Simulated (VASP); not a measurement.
# Al3C in VASP: notebook

The runs below take Al3C through single point, with PBE.

Program: VASP 6.6.1. These are calculated values, not measurements. Logs are shortened: lines on timing, memory, paths and dates and some standing lists are left out, and cuts for length are marked.

## Step 1: The cell of the first run

The cell holds a slab with vacuum, 4 atoms: a = 2.857 Å, b = 2.857 Å, c = 19.675 Å, α = 90.00°, β = 90.00°, γ = 90.00°.

## Step 2: Single point, PBE

INCAR

```
PREC = Accurate
ENCUT = 520
EDIFF = 1E-6
ISMEAR = 0
SIGMA = 0.1
LREAL = False
LASPH = True
NELM = 120
ALGO = Normal
ISIF = 2
LWAVE = False
LCHARG = False
LDIPOL = True
IDIPOL = 3
DIPOL = 0.5 0.5 0.357
GGA = PE
NBANDS = 14
GGA_COMPAT = False
NELMDL = -8
```

KPOINTS

```
Automatic mesh
0
Gamma
  9 9 1
```

POSCAR

```
Al3C
1.0
    2.8567582918      0.0000000000      0.0000000000
    0.0000000000      2.8567582918      0.0000000000
    0.0000000000      0.0000000000     19.6746954317
Al C
3 1
Direct
    0.5000000000      0.5000000000      0.2033068321
    0.0000000000      0.0000000000      0.3092728609
    0.5000000000      0.5000000000      0.4154928578
    0.5000000000      0.8333333333      0.5005065684
```

Potentials or basis: VASP PAW PBE potentials, release 64 (Al, C).

The run is started by

```
$ cat potpaw_PBE.64/Al/POTCAR potpaw_PBE.64/C/POTCAR > POTCAR
$ mpirun -np 1 vasp_std > vasp.out
```

OUTCAR:

```text
PREC = Accurate
   ENCUT = 520
   EDIFF = 1E-6
   ISMEAR = 0
   LREAL = False
   LASPH = True
   NELM = 120
   ISIF = 2
   GGA = PE
   NELMDL = -8

 ion  position               nearest neighbor table
   1  0.500  0.500  0.203-   2 2.90   2 2.90   2 2.90   2 2.90
   2  0.000  0.000  0.309-   1 2.90   1 2.90   1 2.90   1 2.90   3 2.91   3 2.91   3 2.91   3 2.91

   3  0.500  0.500  0.415-   4 1.92   4 2.53   2 2.91   2 2.91   2 2.91   2 2.91
   4  0.500  0.833  0.501-   3 1.92   3 2.53

  LATTYP: Found a simple tetragonal cell.
 ALAT       =     2.8567582918
 C/A-ratio  =     6.8870703861

  Lattice vectors:

 A1 = (   2.8567582918,   0.0000000000,   0.0000000000)
 A2 = (   0.0000000000,   2.8567582918,   0.0000000000)
 A3 = (   0.0000000000,   0.0000000000,  19.6746954317)

Analysis of symmetry for initial positions (statically):
=====================================================================
 Subroutine PRICEL returns:
 Original cell was already a primitive cell.

 Routine SETGRP: Setting up the symmetry group for a
 simple tetragonal supercell.

 Subroutine GETGRP returns: Found  2 space group operations
 (whereof  2 operations were pure point group operations)
 out of a pool of 16 trial point group operations.

The static configuration has the point symmetry C_1h.

Analysis of symmetry for dynamics (positions and initial velocities):
=====================================================================
 Subroutine PRICEL returns:
 Original cell was already a primitive cell.

 Routine SETGRP: Setting up the symmetry group for a
 simple tetragonal supercell.

 Subroutine GETGRP returns: Found  2 space group operations
 (whereof  2 operations were pure point group operations)
 out of a pool of 16 trial point group operations.

The dynamic configuration has the point symmetry C_1h.

 Subroutine INISYM returns: Found  2 space group operations
 (whereof  2 operations are pure point group operations),
 and found     1 'primitive' translations

----------------------------------------------------------------------------------------

                                     Primitive cell

  volume of cell :     160.5665

  direct lattice vectors                    reciprocal lattice vectors
     2.856758292  0.000000000  0.000000000     0.350047116  0.000000000  0.000000000
     0.000000000  2.856758292  0.000000000     0.000000000  0.350047116  0.000000000
     0.000000000  0.000000000 19.674695432     0.000000000  0.000000000  0.050826708

  length of vectors
     2.856758292  2.856758292 19.674695432     0.350047116  0.350047116  0.050826708

  position of ions in fractional coordinates (direct lattice)
     0.500000000  0.500000000  0.203306832
     0.000000000  0.000000000  0.309272861
     0.500000000  0.500000000  0.415492858
     0.500000000  0.833333333  0.500506568

  ion indices of the primitive-cell ions
   primitive index   ion index
                 1           1
                 2           2
                 3           3
                 4           4

----------------------------------------------------------------------------------------

 KPOINTS: Automatic mesh

Automatic generation of k-mesh.
 Grid dimensions read from file:
 generate k-points for:    9    9    1

 Generating k-lattice:

  Cartesian coordinates                     Fractional coordinates (reciprocal lattice)
     0.038894124  0.000000000  0.000000000     0.111111111  0.000000000  0.000000000
     0.000000000  0.038894124  0.000000000     0.000000000  0.111111111  0.000000000
     0.000000000  0.000000000  0.050826708     0.000000000  0.000000000  1.000000000

  Length of vectors
     0.038894124  0.038894124  0.050826708

  Shift w.r.t. Gamma in fractional coordinates (k-lattice)
     0.000000000  0.000000000  0.000000000

 Subroutine IBZKPT returns following result:
 ===========================================

 Found     25 irreducible k-points:

 Following reciprocal coordinates:
            Coordinates               Weight
  0.000000  0.000000  0.000000      1.000000
  0.111111  0.000000  0.000000      2.000000
  0.000000  0.111111  0.000000      2.000000
  0.222222  0.000000  0.000000      2.000000
  0.000000  0.222222  0.000000      2.000000
  0.333333  0.000000  0.000000      2.000000
[... 16 lines left out ...]
  0.444444  0.333333  0.000000      4.000000
 -0.333333  0.444444  0.000000      4.000000
   k-points           NKPTS =     25   k-points in BZ     NKDIM =     25   number of bands    NBANDS=     14
   number of dos      NEDOS =    301   number of ions     NIONS =      4
   total plane-waves  NPLWV =  86400
   dimension x,y,z NGX =    24 NGY =   24 NGZ =  150
   dimension x,y,z NGXF=    48 NGYF=   48 NGZF=  300
   ions per type =               3   1
   NGX,Y,Z   is equivalent  to a cutoff of  13.97, 13.97, 12.67 a.u.
   NGXF,Y,Z  is equivalent  to a cutoff of  27.93, 27.93, 25.35 a.u.
 SYSTEM =  unknown system
   PREC   = accura    normal or accurate (medium, high low for compatibility)
   ISTART =      0    job   : 0-new  1-cont  2-samecut
   ICHARG =      2    charge: 1-file 2-atom 10-const
   ISPIN  =      1    spin polarized calculation?
   LNONCOLLINEAR =      F non collinear calculations
   LSORBIT =      F    spin-orbit coupling
   LASPH  =      T    aspherical Exc in radial PAW
   ENCUT  =  520.0 eV  38.22 Ry    6.18 a.u.   5.31  5.31 36.58*2*pi/ulx,y,z
   NELM   =    120;   NELMIN=  2; NELMDL= -8     # of ELM steps
   EDIFF  = 0.1E-05   stopping-criterion for ELM
   LREAL  =      F    real-space projection
   EDIFFG = 0.1E-04   stopping-criterion for IOM
   NSW    =      0    number of steps for IOM
   IBRION =     -1    ionic relax: 0-MD 1-quasi-New 2-CG
   NFREE  =      0    steps in history (QN), initial steepest desc. (CG)
   ISIF   =      2    stress and relaxation
   ISYM   =      2    0-nonsym 1-usesym 2-fastsym
   POTIM  = 0.5000    time-step for ionic-motion
   TEBEG  =    0.0;   TEEND  =   0.0 temperature during run
   PSTRESS=    0.0 pullay stress
   NELECT =      13.0000    total number of electrons
   NUPDOWN=      -1.0000    fix difference up-down
   EMIN   =  10.00;   EMAX   =-10.00  energy-range for DOS
   EFERMI =   0.00;   METHOD = LEGACY
   ISMEAR =     0;   SIGMA  =   0.10  broadening in eV -4-tet -1-fermi 0-gaus
   EFERMI_NEDOS =   21; number of points for ismear=-14 and -15
   IALGO  =     38    algorithm
   IMIX   =      4    mixing-type and parameters
     AMIX     =   0.40;   BMIX     =  1.00
     AMIX_MAG =   1.60;   BMIX_MAG =  1.00
  volume/ion in A,a.u.               =      40.14       270.89
  Fermi-wavevector in a.u.,A,eV,Ry     =   0.708224  1.338350  6.824437  0.501582
  Thomas-Fermi vector in A             =   1.794483
   LORBIT       =      0    0 simple, 1 ext, 2 COOP (PROOUT), +10 PAW based schemes
   GGA     = PE    functional components
   LHFCALC =     F    Hartree Fock is set to
   AEXX    =    0.0000 exact exchange contribution
   IVDW    =     0    specifies the selected vdW correction
   LEPSILON=     F    determine dielectric tensor
   LRPA    =     F    only Hartree local field effects (RPA)
 non-spin polarized calculation
 Gauss-broadening in eV      SIGMA  =   0.10
  energy-cutoff  :      520.00
  volume of cell :      160.57
 maximum number of plane-waves:      4361
 NGX is ok and might be reduce to    24

 number of electron      13.0000000 magnetization

 dipolmoment           0.000000      0.000000      0.134586 electrons x Angstroem

 Free energy of the ion-electron system (eV)
  ---------------------------------------------------
  ext. energy  EPLUGINS =         0.00000000
  ---------------------------------------------------
  free energy    TOTEN  =       -15.00048282 eV

  energy without entropy =      -14.99590623  energy(sigma->0) =      -14.99819453

 E-fermi :  -1.0649     XC(G=0):  -4.7935

 val. band max:       -1.1877011405   @ k =  -0.1111   0.3333   0.0000
 cond. band min:      -1.0470920684   @ k =   0.3333   0.2222   0.0000
 fundamental gap:      0.1406090722
 Fermi energy:        -1.0648643322

 k-point     1 :       0.0000    0.0000    0.0000
  band No.  band energies     occupation
      1     -12.2451      2.00000
      2     -10.8924      2.00000
      3      -8.4458      2.00000
      4      -5.0743      2.00000
      5      -2.5502      2.00000
      6       0.3437      0.00000
      7       1.1380      0.00000
      8       1.3223      0.00000
      9       2.8832      0.00000
     10       4.3648      0.00000
     11       5.1958      0.00000
     12       5.4303      0.00000
     13       5.4962      0.00000
     14       5.7973      0.00000

 k-point     2 :       0.1111    0.0000    0.0000
  band No.  band energies     occupation
      1     -12.0803      2.00000
      2     -10.6870      2.00000
      3      -8.2424      2.00000
      4      -4.8762      2.00000
      5      -2.3981      2.00000
      6       0.1140      0.00000
      7       0.8207      0.00000
      8       1.2523      0.00000
      9       2.4517      0.00000
     10       3.1355      0.00000
     11       4.3841      0.00000
     12       4.9336      0.00000
     13       5.6205      0.00000
     14       6.0235      0.00000

 k-point     3 :       0.0000    0.1111    0.0000
  band No.  band energies     occupation
      1     -12.0700      2.00000
      2     -10.6851      2.00000
      3      -8.2415      2.00000
      4      -4.8767      2.00000
      5      -2.3989      2.00000
      6      -0.1219      0.00000
      7       0.8561      0.00000
      8       1.3943      0.00000
      9       2.3928      0.00000
     10       3.1274      0.00000
     11       4.4813      0.00000
     12       4.8212      0.00000
     13       5.6864      0.00000
     14       6.0276      0.00000

 k-point     4 :       0.2222    0.0000    0.0000
  band No.  band energies     occupation
      1     -11.6170      2.00000
      2     -10.0704      2.00000
      3      -7.6381      2.00000
      4      -4.2990      2.00000
      5      -2.0287      2.00000
      6      -1.4241      2.00000
      7      -0.4096      0.00000
      8       1.0031      0.00000
      9       1.5106      0.00000
     10       1.9046      0.00000
     11       3.7727      0.00000
     12       5.1760      0.00000
     13       5.4331      0.00000
     14       6.2023      0.00000

 k-point     5 :       0.0000    0.2222    0.0000
  band No.  band energies     occupation
      1     -11.5699      2.00000
      2     -10.0643      2.00000
      3      -7.6354      2.00000
      4      -4.3055      2.00000
      5      -2.1034      2.00000
      6      -1.7347      2.00000
      7      -0.4703      0.00000
      8       1.1477      0.00000
      9       1.5838      0.00000
     10       1.9415      0.00000
     11       3.7459      0.00000
[... 276 lines left out ...]
 k-point    22 :       0.3333    0.3333    0.0000
  band No.  band energies     occupation
      1      -9.7714      2.00000
      2      -7.1520      2.00000
      3      -4.8788      2.00000
      4      -2.6919      2.00000
      5      -2.1776      2.00000
      6      -1.8676      2.00000
      7      -1.5094      2.00000
      8      -0.5507      0.00000
      9      -0.1244      0.00000
     10       0.5616      0.00000
     11       1.8282      0.00000
     12       3.0235      0.00000
     13       3.9743      0.00000
     14       4.3289      0.00000

 k-point    23 :       0.4444    0.3333    0.0000
  band No.  band energies     occupation
      1      -9.3383      2.00000
      2      -5.7131      2.00000
      3      -4.0003      2.00000
      4      -3.6030      2.00000
      5      -2.5586      2.00000
      6      -2.0790      2.00000
      7      -1.4081      2.00000
      8      -0.7638      0.00002
      9       0.2834      0.00000
     10       0.9392      0.00000
     11       1.9604      0.00000
     12       2.2105      0.00000
     13       2.5021      0.00000
     14       3.9779      0.00000

 k-point    24 :      -0.3333    0.4444    0.0000
  band No.  band energies     occupation
      1      -9.2473      2.00000
      2      -5.7277      2.00000
      3      -4.1915      2.00000
      4      -3.6807      2.00000
      5      -2.9645      2.00000
      6      -1.6641      2.00000
      7      -1.2880      1.99840
      8      -0.6113      0.00000
      9       0.2681      0.00000
     10       0.7317      0.00000
     11       1.9878      0.00000
     12       2.3318      0.00000
     13       2.7008      0.00000
     14       3.8956      0.00000

 [... further k-points ...]

------------------------ aborting loop because EDIFF is reached ----------------------------------------

 vacuum level on the upper side and lower side of the slab       (xc-potential included)         1.441        -1.463

  FORCE on cell =-STRESS in cart. coord.  units (eV):
  Direction    XX          YY          ZZ          XY          YZ          ZX
  --------------------------------------------------------------------------------------
  -------------------------------------------------------------------------------------
  Total       -3.0230452     -3.4656092      0.2296686      0.0000000      1.6771628      0.0000000
  in kB      -30.1647832    -34.5808095      2.2916970      0.0000000     16.7351956      0.0000000
  external PRESSURE =     -20.8179652 kB  Pullay stress =       0.0000000 kB

 VOLUME and BASIS-vectors are now :
 -----------------------------------------------------------------------------
  energy-cutoff  :      520.00
  volume of cell :      160.57
      direct lattice vectors                 reciprocal lattice vectors
     2.856758292  0.000000000  0.000000000     0.350047116  0.000000000  0.000000000
     0.000000000  2.856758292  0.000000000     0.000000000  0.350047116  0.000000000
     0.000000000  0.000000000 19.674695432     0.000000000  0.000000000  0.050826708

 POSITION                                       TOTAL-FORCE (eV/Angst)
 -----------------------------------------------------------------------------------
      1.42838      1.42838      4.00000         0.000000      0.036888     -0.080457
      0.00000      0.00000      6.08485         0.000000      0.045987      0.061177
      1.42838      1.42838      8.17470         0.000000     -1.235145      0.007831
      1.42838      2.38063      9.84731         0.000000      1.152270      0.011449
 -----------------------------------------------------------------------------------
    total drift:                                0.000000     -0.000075     -0.000055

  FREE ENERGIE OF THE ION-ELECTRON SYSTEM (eV)
  ---------------------------------------------------
  free  energy   TOTEN  =       -15.0004828233 eV

  energy  without entropy=      -14.9959062336  energy(sigma->0) =      -14.99819453

 vacuum level on the upper side and lower side of the slab         6.262         3.272
```

Wall time 74 s (1 thread of Intel Xeon 8481C, shared host); peak memory 0.29 GiB.

What came out:

| Item | Value |
| --- | --- |
| Free energy | -15.0005 eV |
| Largest force | 1.235 eV/Å |
| Band gap on the k mesh | zero (an odd number of electrons rules out a gap without spin polarisation) |

Forces on the atoms (eV/Å):
```
Al   0.000  0.037 -0.080
Al   0.000  0.046  0.061
Al   0.000 -1.235  0.008
C    0.000  1.152  0.011
```

[end of part 1 of 2]

The gap in the log of VASP goes by the Fermi energy; the results here count the filled bands.